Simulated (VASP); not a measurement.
# CoTeH (P-6m2) in VASP: relaxation of cell and atoms with PBE

Aim: the relaxation of cell and atoms of CoTeH with PBE.

Everything below comes from runs of VASP 6.6.1. Logs are shortened: lines on timing, memory, paths and dates and some standing lists are left out, and cuts for length are marked.

## (1) The cell of the first run

Symmetry: P-6m2, No. 187, hexagonal system. Conventional cell: a = 3.907 Å, b = 3.907 Å, c = 3.086 Å, α = 90.00°, β = 90.00°, γ = 120.00°. Within 3.6 Å of Co (site symmetry -6m2) lie 6 Te at 2.73 Å and 6 H at 2.73 Å and 2 Co at 3.09 Å. Te (site symmetry -6m2) has 3 H at 2.26 Å and 6 Co at 2.73 Å and 2 Te at 3.09 Å within 3.1 Å. Within 3.1 Å of H (site symmetry -6m2) lie 3 Te at 2.26 Å and 6 Co at 2.73 Å and 2 H at 3.09 Å.

The cell was generated, and may not be a known phase.

## (2) Relaxation of cell and atoms, PBE, collinear spin, ferromagnetic start

Contents of INCAR:

```
PREC = Accurate
ENCUT = 600
EDIFF = 1E-7
ISMEAR = 0
SIGMA = 0.1
LREAL = F
LASPH = T
NELM = 150
ALGO = Fast
ISIF = 3
LWAVE = F
LCHARG = F
ISPIN = 2
MAGMOM = 0.94 0 0
LORBIT = 11
LMAXMIX = 4
GGA = PE
IBRION = 2
NSW = 100
EDIFFG = -0.01
```

Contents of KPOINTS:

```
regular mesh
0
Gamma
  12 12 16
```

Contents of POSCAR:

```
CoTeH
1.0
    3.9069483778      0.0000000000      0.0000000000
   -1.9534741889      3.3835165465      0.0000000000
    0.0000000000      0.0000000000      3.0855461005
Co Te H
1 1 1
Direct
    0.6666666667      0.3333333333      0.0000000000
    0.0000000000      0.0000000000      0.5000000000
    0.3333333333      0.6666666667      0.5000000000
```

Potentials or basis: VASP PAW PBE potentials, release 64 (Co, Te, H).

Run with:

```sh
$ cat potpaw_PBE.64/Co/POTCAR potpaw_PBE.64/Te/POTCAR potpaw_PBE.64/H/POTCAR > POTCAR
$ mpirun -np 1 vasp_std > vasp.out
```

OUTCAR:

```text
PREC = Accurate
   ENCUT = 600
   EDIFF = 1E-7
   ISMEAR = 0
   LREAL = F
   LASPH = T
   NELM = 150
   ISIF = 3
   ISPIN = 2
   LORBIT = 11
   GGA = PE
   IBRION = 2
   NSW = 100
   EDIFFG = -0.01

 ion  position               nearest neighbor table
   1  0.667  0.333  0.000-   2 2.73   2 2.73   2 2.73   2 2.73   2 2.73   2 2.73
   2  0.000  0.000  0.500-   3 2.26   3 2.26   3 2.26   1 2.73   1 2.73   1 2.73   1 2.73   1 2.73
                             1 2.73
   3  0.333  0.667  0.500-   2 2.26   2 2.26   2 2.26

  LATTYP: Found a hexagonal cell.
 ALAT       =     3.9069483778
 C/A-ratio  =     0.7897586050

  Lattice vectors:

 A1 = (   3.9069483778,   0.0000000000,   0.0000000000)
 A2 = (  -1.9534741889,   3.3835165465,   0.0000000000)
 A3 = (   0.0000000000,   0.0000000000,   3.0855461005)

Analysis of symmetry for initial positions (statically):
=====================================================================
 Subroutine PRICEL returns:
 Original cell was already a primitive cell.

 Routine SETGRP: Setting up the symmetry group for a
 hexagonal supercell.

 Subroutine GETGRP returns: Found 12 space group operations
 (whereof 12 operations were pure point group operations)
 out of a pool of 24 trial point group operations.

The static configuration has the point symmetry D_3h.

Analysis of symmetry for dynamics (positions and initial velocities):
=====================================================================
 Subroutine PRICEL returns:
 Original cell was already a primitive cell.

 Routine SETGRP: Setting up the symmetry group for a
 hexagonal supercell.

 Subroutine GETGRP returns: Found 12 space group operations
 (whereof 12 operations were pure point group operations)
 out of a pool of 24 trial point group operations.

The dynamic configuration has the point symmetry D_3h.

Analysis of structural, dynamic, and magnetic symmetry:
=====================================================================
 Subroutine PRICEL returns:
 Original cell was already a primitive cell.

 Routine SETGRP: Setting up the symmetry group for a
 hexagonal supercell.

 Subroutine GETGRP returns: Found 12 space group operations
 (whereof 12 operations were pure point group operations)
 out of a pool of 24 trial point group operations.

The overall configuration has the point symmetry D_3h.

 Subroutine INISYM returns: Found 12 space group operations
 (whereof 12 operations are pure point group operations),
 and found     1 'primitive' translations

----------------------------------------------------------------------------------------

                                     Primitive cell

  volume of cell :      40.7885

  direct lattice vectors                    reciprocal lattice vectors
     3.906948378  0.000000000  0.000000000     0.255954239  0.147775249  0.000000000
    -1.953474189  3.383516547  0.000000000     0.000000000  0.295550498  0.000000000
     0.000000000  0.000000000  3.085546101     0.000000000  0.000000000  0.324091739

  length of vectors
     3.906948378  3.906948378  3.085546101     0.295550498  0.295550498  0.324091739

  position of ions in fractional coordinates (direct lattice)
     0.666666667  0.333333333  0.000000000
     0.000000000  0.000000000  0.500000000
     0.333333333  0.666666667  0.500000000

  ion indices of the primitive-cell ions
   primitive index   ion index
                 1           1
                 2           2
                 3           3

----------------------------------------------------------------------------------------

 KPOINTS: regular mesh

Automatic generation of k-mesh.
 Grid dimensions read from file:
 generate k-points for:   12   12   16

 Generating k-lattice:

  Cartesian coordinates                     Fractional coordinates (reciprocal lattice)
     0.021329520  0.012314604  0.000000000     0.083333333 -0.000000000  0.000000000
     0.000000000  0.024629208  0.000000000     0.000000000  0.083333333  0.000000000
     0.000000000  0.000000000  0.020255734     0.000000000  0.000000000  0.062500000

  Length of vectors
     0.024629208  0.024629208  0.020255734

  Shift w.r.t. Gamma in fractional coordinates (k-lattice)
     0.000000000  0.000000000  0.000000000

 Subroutine IBZKPT returns following result:
 ===========================================

 Found    171 irreducible k-points:

 Following reciprocal coordinates:
            Coordinates               Weight
  0.000000  0.000000  0.000000      1.000000
  0.083333  0.000000  0.000000      6.000000
  0.166667  0.000000  0.000000      6.000000
  0.250000  0.000000  0.000000      6.000000
  0.333333 -0.000000  0.000000      6.000000
  0.416667  0.000000  0.000000      6.000000
[... 16 lines left out ...]
  0.250000  0.000000  0.062500     12.000000
  0.333333 -0.000000  0.062500     12.000000
 [... further k-points ...]
   k-points           NKPTS =    171   k-points in BZ     NKDIM =    171   number of bands    NBANDS=     12
   number of dos      NEDOS =    301   number of ions     NIONS =      3
   total plane-waves  NPLWV =  28672
   dimension x,y,z NGX =    32 NGY =   32 NGZ =   28
   dimension x,y,z NGXF=    64 NGYF=   64 NGZF=   56
   ions per type =               1   1   1
   NGX,Y,Z   is equivalent  to a cutoff of  13.62, 13.62, 15.09 a.u.
   NGXF,Y,Z  is equivalent  to a cutoff of  27.23, 27.23, 30.17 a.u.
 SYSTEM =  unknown system
   PREC   = accura    normal or accurate (medium, high low for compatibility)
   ISTART =      0    job   : 0-new  1-cont  2-samecut
   ICHARG =      2    charge: 1-file 2-atom 10-const
   ISPIN  =      2    spin polarized calculation?
   LNONCOLLINEAR =      F non collinear calculations
   LSORBIT =      F    spin-orbit coupling
   LASPH  =      T    aspherical Exc in radial PAW
   ENCUT  =  600.0 eV  44.10 Ry    6.64 a.u.   7.80  7.80  6.16*2*pi/ulx,y,z
   NELM   =    150;   NELMIN=  2; NELMDL= -5     # of ELM steps
   EDIFF  = 0.1E-06   stopping-criterion for ELM
   LREAL  =      F    real-space projection
   EDIFFG = -.1E-01   stopping-criterion for IOM
   NSW    =    100    number of steps for IOM
   IBRION =      2    ionic relax: 0-MD 1-quasi-New 2-CG
   NFREE  =      1    steps in history (QN), initial steepest desc. (CG)
   ISIF   =      3    stress and relaxation
   ISYM   =      2    0-nonsym 1-usesym 2-fastsym
   POTIM  = 0.5000    time-step for ionic-motion
   TEBEG  =    0.0;   TEEND  =   0.0 temperature during run
   PSTRESS=    0.0 pullay stress
   NELECT =      16.0000    total number of electrons
   NUPDOWN=      -1.0000    fix difference up-down
   EMIN   =  10.00;   EMAX   =-10.00  energy-range for DOS
   EFERMI =   0.00;   METHOD = LEGACY
   ISMEAR =     0;   SIGMA  =   0.10  broadening in eV -4-tet -1-fermi 0-gaus
   EFERMI_NEDOS =   21; number of points for ismear=-14 and -15
   IALGO  =     68    algorithm
   IMIX   =      4    mixing-type and parameters
     AMIX     =   0.40;   BMIX     =  1.00
     AMIX_MAG =   1.60;   BMIX_MAG =  1.00
  volume/ion in A,a.u.               =      13.60        91.75
  Fermi-wavevector in a.u.,A,eV,Ry     =   1.198401  2.264649 19.540210  1.436165
  Thomas-Fermi vector in A             =   2.334291
   LORBIT       =     11    0 simple, 1 ext, 2 COOP (PROOUT), +10 PAW based schemes
   GGA     = PE    functional components
   LHFCALC =     F    Hartree Fock is set to
   AEXX    =    0.0000 exact exchange contribution
   IVDW    =     0    specifies the selected vdW correction
   LEPSILON=     F    determine dielectric tensor
   LRPA    =     F    only Hartree local field effects (RPA)
 conjugate gradient relaxation of ions
 spin polarized calculation
 RMM-DIIS sequential band-by-band and
 Gauss-broadening in eV      SIGMA  =   0.10
  energy-cutoff  :      600.00
  volume of cell :       40.79
 maximum number of plane-waves:      1386
 NGX is ok and might be reduce to    32

--------------------------------------- Ionic step        1  -------------------------------------------

 number of electron      16.0000003 magnetization       0.7916073

 Free energy of the ion-electron system (eV)
  ---------------------------------------------------
  ext. energy  EPLUGINS =         0.00000000
  ---------------------------------------------------
  free energy    TOTEN  =       -11.02792972 eV

  energy without entropy =      -11.01449350  energy(sigma->0) =      -11.02121161

------------------------ aborting loop because EDIFF is reached ----------------------------------------

  FORCE on cell =-STRESS in cart. coord.  units (eV):
  Direction    XX          YY          ZZ          XY          YZ          ZX
  --------------------------------------------------------------------------------------
  -------------------------------------------------------------------------------------
  Total        0.0044946      0.0044946     -0.1121660      0.0000000      0.0000000     -0.0000000
  in kB        0.1765475      0.1765475     -4.4058918      0.0000000      0.0000000     -0.0000000
  external PRESSURE =      -1.3509323 kB  Pullay stress =       0.0000000 kB
[... 207 lines left out ...]
  energy  without entropy=      -11.0149281586  energy(sigma->0) =      -11.02152780

--------------------------------------- Ionic step        7  -------------------------------------------

 number of electron      16.0000004 magnetization       0.7860554

 Free energy of the ion-electron system (eV)
  ---------------------------------------------------
  ext. energy  EPLUGINS =         0.00000000
  ---------------------------------------------------
  free energy    TOTEN  =       -11.02817969 eV

  energy without entropy =      -11.01502080  energy(sigma->0) =      -11.02160024

 E-fermi :   9.0055     XC(G=0): -11.1856

 val. band max:        9.0014912388   @ k =   0.1667   0.0833   0.3125
 cond. band min:       9.0077655082   @ k =   0.3333   0.2500   0.5000
 fundamental gap:      0.0062742694
 Fermi energy:         9.0054585983

 spin component 1

 k-point     1 :       0.0000    0.0000    0.0000
  band No.  band energies     occupation
      1      -5.5929      1.00000
      2       5.4404      1.00000
      3       5.4404      1.00000
      4       6.4589      1.00000
      5       7.3774      1.00000
      6       7.7110      1.00000
      7       7.7110      1.00000
      8       9.4644      0.00000
      9       9.4644      0.00000
     10      10.2677      0.00000
     11      12.6752      0.00000
     12      13.2763      0.00000
[... 331 lines left out ...]
 k-point    24 :       0.3333   -0.0000    0.0625
  band No.  band energies     occupation
      1      -4.5936      1.00000
      2       1.7108      1.00000
      3       5.3902      1.00000
      4       6.2591      1.00000
      5       7.1701      1.00000
      6       7.6505      1.00000
      7       7.7231      1.00000
      8       8.2099      1.00000
      9       9.0546      0.24358
     10      11.1169      0.00000
     11      14.9770      0.00000
     12      16.9143      0.00000

 [... further k-points ...]

 spin component 2

 k-point     1 :       0.0000    0.0000    0.0000
  band No.  band energies     occupation
      1      -5.6229      1.00000
      2       5.6260      1.00000
      3       5.6260      1.00000
      4       6.9049      1.00000
      5       7.5726      1.00000
      6       8.5751      1.00000
      7       8.5751      1.00000
      8       9.9401      0.00000
      9       9.9401      0.00000
     10      10.2420      0.00000
     11      12.8458      0.00000
     12      13.3549      0.00000
[... 375 lines left out ...]
  FREE ENERGIE OF THE ION-ELECTRON SYSTEM (eV)
  ---------------------------------------------------
  free  energy   TOTEN  =       -11.0281796917 eV

  energy  without entropy=      -11.0150207973  energy(sigma->0) =      -11.02160024

 reached required accuracy - stopping structural energy minimisation

 total charge

# of ion       s       p       d       tot
------------------------------------------
    1        0.338   0.264   7.467   8.069
    2        1.419   1.778   0.133   3.330
    3        0.437   0.013   0.000   0.451
--------------------------------------------------
tot          2.194   2.056   7.600  11.849

 magnetization (x)

# of ion       s       p       d       tot
------------------------------------------
    1        0.005   0.001   0.858   0.865
    2        0.007  -0.021  -0.010  -0.024
    3       -0.009  -0.000   0.000  -0.009
--------------------------------------------------
tot          0.004  -0.020   0.848   0.832
```

Wall time 15 min (1 thread of Oxide Virtual Turin-like, shared host); peak memory 0.33 GiB.

Results:

| Item | Value |
| --- | --- |
| Free energy | -11.0282 eV |
| Relaxed volume | 13.57 Å³/atom |
| Relaxed cell | a = 3.912 Å, b = 3.912 Å, c = 3.073 Å, α = 90.00°, β = 90.00°, γ = 120.00° |
| Space group after relaxing (to 0.1 Å) | P-6m2 (No. 187) |
| Energy gained by relaxing | 0.1 meV/atom |
| Ionic steps | 7 |
| Pressure after relaxing | 0.0 GPa |
| Net moment | 0.79 μB per cell |
| Site moments | Co +0.86; Te -0.02; H -0.01 μB |
| Valence electrons inside the program's atomic spheres | Co 8.07; Te 3.33; H 0.45 |

Step by step:
```
step  energy change (eV)  largest force (eV/Å)  pressure (GPa)  volume (Å³)
   1              0.0000                0.0000           -0.14        40.79
   2             -0.0002                0.0000            0.02        40.72
   3             -0.0002                0.0000            0.05        40.68
   4             -0.0002                0.0000            0.25        40.61
   5             -0.0002                0.0000            0.17        40.66
   6             -0.0002                0.0000            0.15        40.67
   7             -0.0002                0.0000            0.02        40.71
```

Final structure:
```
Co Te H
1.0
     3.91156    0.00000    0.00000
    -1.95578    3.38751    0.00000
     0.00000    0.00000    3.07268
Co Te H
1 1 1
Direct
  0.66667 0.33333 0.00000
  0.00000 0.00000 0.50000
  0.33333 0.66667 0.50000
```

Caveat: spin-orbit coupling is left out, which moves the levels of the heavy elements; a cell with one magnetic atom can't hold antiferromagnetic order, which such compounds often take.
